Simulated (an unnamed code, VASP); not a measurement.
One calculation of CoW3, two programs

```xyz
4
Lattice="3.8582 0.0000 0.0000 0.0000 3.8582 0.0000 0.0000 0.0000 3.8582" Properties=species:S:1:pos:R:3 pbc="T T T"
Co    0.0000    0.0000    0.1250
W     0.0000    1.9291    1.9291
W     1.9291    0.0000    1.9291
W     1.9291    1.9291    0.0000
```

Change from the starting cell: all Co atoms moved +0.125 Å, as atom 1 along Cartesian [0 0 1].

Alike in both runs: task single point; functional PBEsol; k mesh 12 × 12 × 12; occupations gaussian, width 0.15 eV; no spin polarisation.

|  | VASP | unnamed code |
| --- | --- | --- |
| version | VASP 6.6.1 | unnamed code |
| potentials or method | VASP PAW PBE potentials, release 64 (Co, W_sv) | scalar-relativistic, plane waves, PAW |
| plane-wave cutoff (eV) | 520 | 420 |
| valence electrons in the cell | 51 | 59 |

The unnamed code gave:

| Quantity | Value |
| --- | --- |
| gap on the k mesh at the Fermi level (eV) | none |
| pressure (GPa) | 0.8 |
| traceless stress, the component that is largest in VASP (GPa) | -0.40 |
| rms of the force components (eV/Å) | 0.363 |

Task: Estimate VASP's values.

Result: gap on the k mesh at the Fermi level (eV): none; pressure (GPa): 1.4; traceless stress, the component that is largest in VASP (GPa): -0.40; rms of the force components (eV/Å): 0.362.

VASP's potentials were made for PBE, not for PBEsol. Atom by atom the forces differ by 0.001 eV/Å (rms over components). A gap of «none» marks a metal or a gap that the smearing closes. VASP's potentials hold 51 valence electrons a cell and the unnamed code's 59, so a difference there can come from the potentials and not from the codes.

Neither program's run includes spin-orbit coupling.

Time and hardware:

|  | VASP | unnamed code |
| --- | --- | --- |
| wall time | not given | 15 s |
| run on | 1 core | 1 thread |
| processor | Intel Xeon Platinum 8259CL (Skylake/Cascade Lake) | Intel Xeon 6975P-C (Granite Rapids) |
| launch command | `mpirun -np 1 vasp_std > vasp.out` | `dft run input.yaml --threads 1 --pin off --max-ram 2560MiB --backend cpu --events-out ev --progress --plain --runs-dir out` |

Each run was timed once on a host shared with other jobs, which can slow it. A time includes anything else that the run computed. The unnamed code was a development build.
